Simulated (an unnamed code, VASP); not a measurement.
**One calculation of C, two programs**

```
C
1.0
     1.23248    0.71157    3.36094
    -1.23248    0.71157    3.36094
     0.00000   -1.42315    3.36094
C
2
Direct
  0.16420 0.16420 0.14312
  0.83580 0.83580 0.85688
```

Change from the starting cell: mode 4 frozen in at -0.095 Å and mode 6 at +0.030 Å (largest displacements).

Alike in both runs: task single point; functional PBE; dispersion D3(BJ); k mesh 15 × 15 × 15; occupations gaussian, width 0.05 eV; no spin polarisation.

```csv
,VASP,unnamed code
version,VASP 6.6.1,unnamed code
potentials or method,"VASP PAW PBE potentials, release 64 (C)","scalar-relativistic, plane waves, PAW"
plane-wave cutoff (eV),520,520
valence electrons in the cell,8,8
```

```csv
,VASP,unnamed code,unnamed code less VASP
gap on the k mesh at the Fermi level (eV),0.32,0.32,0.000
least direct gap on the mesh (eV),0.38,0.38,0.000
pressure (GPa),-0.3,-0.7,-0.43
"traceless stress, the component that is largest in VASP (GPa)",7.84,7.46,-0.374
rms of the force components (eV/Å),2.397,2.399,+0.0021
```

Atom by atom the forces differ by 0.008 eV/Å (rms over components).

How long it took:

|  | VASP | unnamed code |
| --- | --- | --- |
| wall time | not given | 4.5 s |
| run on | 1 core | 1 thread |
| processor | Intel Xeon 6975P-C (Granite Rapids) | AMD EPYC 9R45 (Zen 5) |
| launch command | `mpirun -np 1 vasp_std > vasp.out` | `dft run input.yaml --threads 1 --pin off --max-ram 2048MiB --backend cpu --events-out ev --progress --plain --runs-dir out` |

Each time is that of a single run on a host shared with other jobs, which can slow it. A time includes anything else that the run computed. The unnamed code was a development build.
